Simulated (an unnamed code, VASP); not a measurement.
GdIn: VASP beside the unnamed code

```xyz
2
Lattice="3.5848 0.0000 0.0000 0.0000 3.5848 0.0000 0.0000 0.0000 3.5848" Properties=species:S:1:pos:R:3 pbc="T T T"
Gd    0.0000    0.0000    0.0000
In    1.7924    1.7924    1.7924
```

Change from the starting cell: volume scaled by 0.82, datasets made for the crystal.

Alike in both runs: task single point; functional LDA; k mesh 10 × 10 × 10; occupations fermi-dirac, width 0.03 eV; collinear spin.

|  | VASP | unnamed code |
| --- | --- | --- |
| version | VASP 6.6.1 | unnamed code |
| potentials or method | VASP PAW PBE potentials, release 64 (Gd, In_d), cutoff 520 eV | all-electron PAW with datasets made for the crystal, scalar-relativistic |

The unnamed code gave:

```
pressure (GPa)                                                : 7.2
net moment per atom (μB)                                      : 3.55
size of the moment on the site where the two differ most (μB) : 6.98
```

**Question.** Estimate VASP's values.

**Answer.** Pressure (GPa): 7.4; net moment per atom (μB): 3.54; size of the moment on the site where the two differ most (μB): 6.80.

VASP's potentials were made for PBE, not for LDA. LDA's correlation is that of Perdew and Zunger in VASP and of Perdew and Wang (1992) in the unnamed code. Site moments also hang on the region over which each program counts them. The unnamed code ran all-electron here, and VASP with PAW potentials.

Spin-orbit coupling is off throughout.

How long it took:

|  | VASP | unnamed code |
| --- | --- | --- |
| wall time | not given | 24 s |
| run on | 1 core | 1 thread |
| processor | AMD EPYC 9R45 (Zen 5) | Arm Neoverse V1 |
| launch command | `mpirun -np 1 vasp_std > vasp.out` | `dft run input.yaml --threads 1 --pin off --max-ram 3072MiB --backend cpu --events-out ev --progress --plain --runs-dir out` |

Each time is that of a single run on a host shared with other jobs, which can slow it. A time includes anything else that the run computed. The unnamed code was a development build. These times show the scale of the cost.
